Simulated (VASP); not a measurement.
# Nb3Te2Mo (P4/mmm) in VASP: single point with PBE

Aim: the single point of Nb3Te2Mo with PBE.

Program: VASP 6.6.1. These are calculated values, not measurements. Logs are shortened: lines on timing, memory, paths and dates and some standing lists are left out, and cuts for length are marked.

### 1 The cell of the first run

It takes space group P4/mmm (No. 123, tetragonal). The conventional cell has a = 5.250 Å, b = 5.250 Å, c = 7.352 Å, α = 90.00°, β = 90.00°, γ = 90.00°. Within 3.1 Å of Nb (site symmetry 4mm) lie 2 Nb at 2.32 to 2.71 Å and 4 Te at 2.95 Å. Nb (site symmetry 4/mmm) has 2 Nb at 2.32 Å within 3.1 Å. Te (site symmetry mmm) has 2 Mo at 2.63 Å and 4 Nb at 2.95 Å within 3.5 Å. Within 3.5 Å of Mo (site symmetry 4/mmm) lie 4 Te at 2.63 Å.

The cell was generated, and may not be a known phase.

### 2 Single point, PBE

The input, INCAR:

```
SYSTEM = Nb3Te2Mo
ALGO     = Normal         ! electronic algorithm
EDIFF    = 1E-6           ! SCF threshold, eV
ENCUT    = 500            ! plane-wave cutoff, eV
GGA      = PE             ! functional
GGA_COMPAT= .False.      
ISIF     = 2              ! what is computed and relaxed
ISMEAR   = 0              ! smearing method
LASPH    = .True.         ! aspherical terms in the spheres
LCHARG   = .False.        ! write CHGCAR
LREAL    = .False.        ! projectors in reciprocal space
LWAVE    = .False.        ! write WAVECAR
NBANDS   = 42             ! bands
NELM     = 120            ! most SCF steps
PREC     = Accurate       ! precision mode
SIGMA    = 0.2            ! smearing width, eV
```

The input, KPOINTS:

```
k-points
0
Gamma
  3 3 3
  0 0 0
```

The input, POSCAR:

```
Nb3Te2Mo
1.0
    5.2502114380      0.0000000000      0.0000000000
    0.0000000000      5.2502114380      0.0000000000
    0.0000000000      0.0000000000      7.3520260302
Nb Te Mo
3 2 1
Direct
    0.0000000000      0.0000000000      0.1842222788
    0.0000000000      0.0000000000      0.8157777212
    0.0000000000      0.0000000000      0.5000000000
    0.5000000000      0.0000000000      0.0000000000
    0.0000000000      0.5000000000      0.0000000000
    0.5000000000      0.5000000000      0.0000000000
```

Potentials or basis: VASP PAW PBE potentials, release 64 (Nb_sv, Te, Mo_sv).

Started as:

```
$ cat potpaw_PBE.64/Nb_sv/POTCAR potpaw_PBE.64/Te/POTCAR potpaw_PBE.64/Mo_sv/POTCAR > POTCAR
$ mpirun -np 1 vasp_std > vasp.out
```

OUTCAR:

```text
SYSTEM = Nb3Te2Mo
   EDIFF = 1E-6
   ENCUT = 500
   GGA = PE
   ISIF = 2
   ISMEAR = 0
   LASPH = .True.
   LREAL = .False.
   NELM = 120
   PREC = Accurate

 ion  position               nearest neighbor table
   1  0.000  0.000  0.184-   3 2.32   2 2.71   4 2.95   5 2.95   5 2.95   4 2.95
   2  0.000  0.000  0.816-   3 2.32   1 2.71   4 2.95   5 2.95   5 2.95   4 2.95
   3  0.000  0.000  0.500-   1 2.32   2 2.32
   4  0.500  0.000  0.000-   6 2.63   6 2.63   1 2.95   2 2.95   1 2.95   2 2.95
   5  0.000  0.500  0.000-   6 2.63   6 2.63   1 2.95   1 2.95   2 2.95   2 2.95
   6  0.500  0.500  0.000-   4 2.63   5 2.63   4 2.63   5 2.63

  LATTYP: Found a simple tetragonal cell.
 ALAT       =     5.2502114380
 C/A-ratio  =     1.4003295138

  Lattice vectors:

 A1 = (   5.2502114380,   0.0000000000,   0.0000000000)
 A2 = (   0.0000000000,   5.2502114380,   0.0000000000)
 A3 = (   0.0000000000,   0.0000000000,   7.3520260302)

Analysis of symmetry for initial positions (statically):
=====================================================================
 Subroutine PRICEL returns:
 Original cell was already a primitive cell.

 Routine SETGRP: Setting up the symmetry group for a
 simple tetragonal supercell.

 Subroutine GETGRP returns: Found 16 space group operations
 (whereof 16 operations were pure point group operations)
 out of a pool of 16 trial point group operations.

The static configuration has the point symmetry D_4h.

Analysis of symmetry for dynamics (positions and initial velocities):
=====================================================================
 Subroutine PRICEL returns:
 Original cell was already a primitive cell.

 Routine SETGRP: Setting up the symmetry group for a
 simple tetragonal supercell.

 Subroutine GETGRP returns: Found 16 space group operations
 (whereof 16 operations were pure point group operations)
 out of a pool of 16 trial point group operations.

The dynamic configuration has the point symmetry D_4h.

 Subroutine INISYM returns: Found 16 space group operations
 (whereof 16 operations are pure point group operations),
 and found     1 'primitive' translations

----------------------------------------------------------------------------------------

                                     Primitive cell

  volume of cell :     202.6565

  direct lattice vectors                    reciprocal lattice vectors
     5.250211438  0.000000000  0.000000000     0.190468520  0.000000000  0.000000000
     0.000000000  5.250211438  0.000000000     0.000000000  0.190468520  0.000000000
     0.000000000  0.000000000  7.352026030     0.000000000  0.000000000  0.136016929

  length of vectors
     5.250211438  5.250211438  7.352026030     0.190468520  0.190468520  0.136016929

  position of ions in fractional coordinates (direct lattice)
     0.000000000  0.000000000  0.184222279
     0.000000000  0.000000000  0.815777721
     0.000000000  0.000000000  0.500000000
     0.500000000  0.000000000  0.000000000
     0.000000000  0.500000000  0.000000000
     0.500000000  0.500000000  0.000000000

  ion indices of the primitive-cell ions
   primitive index   ion index
                 1           1
                 2           2
                 3           3
                 4           4
                 5           5
                 6           6

----------------------------------------------------------------------------------------

 KPOINTS: k-points

Automatic generation of k-mesh.
 Grid dimensions read from file:
 generate k-points for:    3    3    3

 Generating k-lattice:

  Cartesian coordinates                     Fractional coordinates (reciprocal lattice)
     0.063489507  0.000000000  0.000000000     0.333333333  0.000000000  0.000000000
     0.000000000  0.063489507  0.000000000     0.000000000  0.333333333  0.000000000
     0.000000000  0.000000000  0.045338976     0.000000000  0.000000000  0.333333333

  Length of vectors
     0.063489507  0.063489507  0.045338976

  Shift w.r.t. Gamma in fractional coordinates (k-lattice)
     0.000000000  0.000000000  0.000000000

 Subroutine IBZKPT returns following result:
 ===========================================

 Found      6 irreducible k-points:

 Following reciprocal coordinates:
            Coordinates               Weight
  0.000000  0.000000  0.000000      1.000000
  0.333333  0.000000  0.000000      4.000000
  0.333333  0.333333  0.000000      4.000000
  0.000000  0.000000  0.333333      2.000000
  0.333333  0.000000  0.333333      8.000000
  0.333333  0.333333  0.333333      8.000000
   k-points           NKPTS =      6   k-points in BZ     NKDIM =      6   number of bands    NBANDS=     42
   number of dos      NEDOS =    301   number of ions     NIONS =      6
   total plane-waves  NPLWV =  86400
   dimension x,y,z NGX =    40 NGY =   40 NGZ =   54
   dimension x,y,z NGXF=    80 NGYF=   80 NGZF=  108
   ions per type =               3   2   1
   NGX,Y,Z   is equivalent  to a cutoff of  12.67, 12.67, 12.21 a.u.
   NGXF,Y,Z  is equivalent  to a cutoff of  25.33, 25.33, 24.42 a.u.
 SYSTEM =  Nb3Te2Mo
   PREC   = accura    normal or accurate (medium, high low for compatibility)
   ISTART =      0    job   : 0-new  1-cont  2-samecut
   ICHARG =      2    charge: 1-file 2-atom 10-const
   ISPIN  =      1    spin polarized calculation?
   LNONCOLLINEAR =      F non collinear calculations
   LSORBIT =      F    spin-orbit coupling
   LASPH  =      T    aspherical Exc in radial PAW
   ENCUT  =  500.0 eV  36.75 Ry    6.06 a.u.   9.57  9.57 13.40*2*pi/ulx,y,z
   NELM   =    120;   NELMIN=  2; NELMDL= -5     # of ELM steps
   EDIFF  = 0.1E-05   stopping-criterion for ELM
   LREAL  =      F    real-space projection
   EDIFFG = 0.1E-04   stopping-criterion for IOM
   NSW    =      0    number of steps for IOM
   IBRION =     -1    ionic relax: 0-MD 1-quasi-New 2-CG
   NFREE  =      0    steps in history (QN), initial steepest desc. (CG)
   ISIF   =      2    stress and relaxation
   ISYM   =      2    0-nonsym 1-usesym 2-fastsym
   POTIM  = 0.5000    time-step for ionic-motion
   TEBEG  =    0.0;   TEEND  =   0.0 temperature during run
   PSTRESS=    0.0 pullay stress
   NELECT =      65.0000    total number of electrons
   NUPDOWN=      -1.0000    fix difference up-down
   EMIN   =  10.00;   EMAX   =-10.00  energy-range for DOS
   EFERMI =   0.00;   METHOD = LEGACY
   ISMEAR =     0;   SIGMA  =   0.20  broadening in eV -4-tet -1-fermi 0-gaus
   EFERMI_NEDOS =   21; number of points for ismear=-14 and -15
   IALGO  =     38    algorithm
   IMIX   =      4    mixing-type and parameters
     AMIX     =   0.40;   BMIX     =  1.00
     AMIX_MAG =   1.60;   BMIX_MAG =  1.00
  volume/ion in A,a.u.               =      33.78       227.93
  Fermi-wavevector in a.u.,A,eV,Ry     =   1.120622  2.117668 17.086105  1.255793
  Thomas-Fermi vector in A             =   2.257270
   LORBIT       =      0    0 simple, 1 ext, 2 COOP (PROOUT), +10 PAW based schemes
   GGA     = PE    functional components
   LHFCALC =     F    Hartree Fock is set to
   AEXX    =    0.0000 exact exchange contribution
   IVDW    =     0    specifies the selected vdW correction
   LEPSILON=     F    determine dielectric tensor
   LRPA    =     F    only Hartree local field effects (RPA)
 non-spin polarized calculation
 Gauss-broadening in eV      SIGMA  =   0.20
  energy-cutoff  :      500.00
  volume of cell :      202.66
 maximum number of plane-waves:      5207
 NGX is ok and might be reduce to    40

 number of electron      64.9999996 magnetization

 Free energy of the ion-electron system (eV)
  ---------------------------------------------------
  ext. energy  EPLUGINS =         0.00000000
  ---------------------------------------------------
  free energy    TOTEN  =       -37.44202338 eV

  energy without entropy =      -37.16016239  energy(sigma->0) =      -37.30109288

 E-fermi :   4.9709     XC(G=0):  -8.7213

 val. band max:        4.9557369732   @ k =   0.3333   0.0000   0.3333
 cond. band min:       5.0374258439   @ k =   0.3333   0.0000   0.0000
 fundamental gap:      0.0816888707
 Fermi energy:         4.9708657014

 k-point     1 :       0.0000    0.0000    0.0000
  band No.  band energies     occupation
      1     -55.7602      2.00000
      2     -50.3967      2.00000
      3     -50.0084      2.00000
      4     -49.8020      2.00000
      5     -30.0444      2.00000
      6     -30.0444      2.00000
[... 34 lines left out ...]
     41       7.2725      0.00000
     42       7.7619      0.00000

 k-point     2 :       0.3333    0.0000    0.0000
  band No.  band energies     occupation
      1     -55.7605      2.00000
      2     -50.3967      2.00000
      3     -50.0084      2.00000
      4     -49.8020      2.00000
      5     -30.0440      2.00000
      6     -30.0413      2.00000
[... 34 lines left out ...]
     41       6.9514      0.00000
     42       7.6972      0.00000

 k-point     3 :       0.3333    0.3333    0.0000
  band No.  band energies     occupation
      1     -55.7607      2.00000
      2     -50.3967      2.00000
      3     -50.0083      2.00000
      4     -49.8020      2.00000
      5     -30.0411      2.00000
      6     -30.0410      2.00000
[... 34 lines left out ...]
     41       7.5210      0.00000
     42       7.7984      0.00000

 k-point     4 :       0.0000    0.0000    0.3333
  band No.  band energies     occupation
      1     -55.7602      2.00000
      2     -50.3689      2.00000
      3     -50.0797      2.00000
      4     -49.7582      2.00000
      5     -30.0444      2.00000
      6     -30.0444      2.00000
[... 34 lines left out ...]
     41       6.9649      0.00000
     42       7.0524      0.00000

 k-point     5 :       0.3333    0.0000    0.3333
  band No.  band energies     occupation
      1     -55.7605      2.00000
      2     -50.3689      2.00000
      3     -50.0797      2.00000
      4     -49.7582      2.00000
      5     -30.0440      2.00000
      6     -30.0413      2.00000
[... 34 lines left out ...]
     41       6.5340      0.00000
     42       6.7075      0.00000

 k-point     6 :       0.3333    0.3333    0.3333
  band No.  band energies     occupation
      1     -55.7607      2.00000
      2     -50.3689      2.00000
      3     -50.0797      2.00000
      4     -49.7581      2.00000
      5     -30.0411      2.00000
      6     -30.0410      2.00000
[... 34 lines left out ...]
     41       6.6800      0.00000
     42       7.0942      0.00000

------------------------ aborting loop because EDIFF is reached ----------------------------------------

  FORCE on cell =-STRESS in cart. coord.  units (eV):
  Direction    XX          YY          ZZ          XY          YZ          ZX
  --------------------------------------------------------------------------------------
  -------------------------------------------------------------------------------------
  Total       -0.0905159     -0.0905159      0.1620113      0.0000000     -0.0000000      0.0000000
  in kB       -0.7156075     -0.7156075      1.2808415      0.0000000     -0.0000000      0.0000000
  external PRESSURE =      -0.0501245 kB  Pullay stress =       0.0000000 kB

 VOLUME and BASIS-vectors are now :
 -----------------------------------------------------------------------------
  energy-cutoff  :      500.00
  volume of cell :      202.66
      direct lattice vectors                 reciprocal lattice vectors
     5.250211438  0.000000000  0.000000000     0.190468520  0.000000000  0.000000000
     0.000000000  5.250211438  0.000000000     0.000000000  0.190468520  0.000000000
     0.000000000  0.000000000  7.352026030     0.000000000  0.000000000  0.136016929

 POSITION                                       TOTAL-FORCE (eV/Angst)
 -----------------------------------------------------------------------------------
      0.00000      0.00000      1.35441         0.000000      0.000000     -0.026364
      0.00000      0.00000      5.99762        -0.000000      0.000000      0.026364
      0.00000      0.00000      3.67601         0.000000      0.000000     -0.000000
      2.62511      0.00000      0.00000         0.000000      0.000000     -0.000000
      0.00000      2.62511      0.00000         0.000000      0.000000     -0.000000
      2.62511      2.62511      0.00000         0.000000      0.000000     -0.000000
 -----------------------------------------------------------------------------------
    total drift:                               -0.000000     -0.000000     -0.000000

  FREE ENERGIE OF THE ION-ELECTRON SYSTEM (eV)
  ---------------------------------------------------
  free  energy   TOTEN  =       -37.4420233825 eV

  energy  without entropy=      -37.1601623873  energy(sigma->0) =      -37.30109288
```

It took 87 s on 1 thread of Intel Xeon 8481C, shared host; peak memory 0.29 GiB.

What came out:

```
Free energy            : -37.4420 eV
Pressure               : 0.0 GPa
Largest force          : 0.026 eV/Å
Band gap on the k mesh : zero (an odd number of electrons rules out a gap without spin polarisation)
```

Forces in eV/Å, atoms in the order of the input:
```
Nb   0.000  0.000 -0.026
Nb   0.000  0.000  0.026
Nb   0.000  0.000  0.000
Te   0.000  0.000  0.000
Te   0.000  0.000  0.000
Mo   0.000  0.000  0.000
```

Stress tensor (GPa, compression positive):
```
-0.07  0.00  0.00
 0.00 -0.07  0.00
 0.00  0.00  0.13
```

Levels at points of the mesh, in eV from the Fermi level:
```csv
k point,band 29,band 30,band 31,band 32,band 33,band 34,band 35,band 36,band 37,band 38
"(0.00, 0.00, 0.00)",-1.64,-0.79,-0.72,-0.72,0.16,0.35,0.36,0.45,0.79,0.79
```

Caveat: the k points lie up to 0.40 Å⁻¹ apart, too coarse for converged energies and pressures of a metal; spin-orbit coupling is left out, which moves the levels of the heavy elements.

The gap in the log of VASP goes by the Fermi energy; the results here count the filled bands.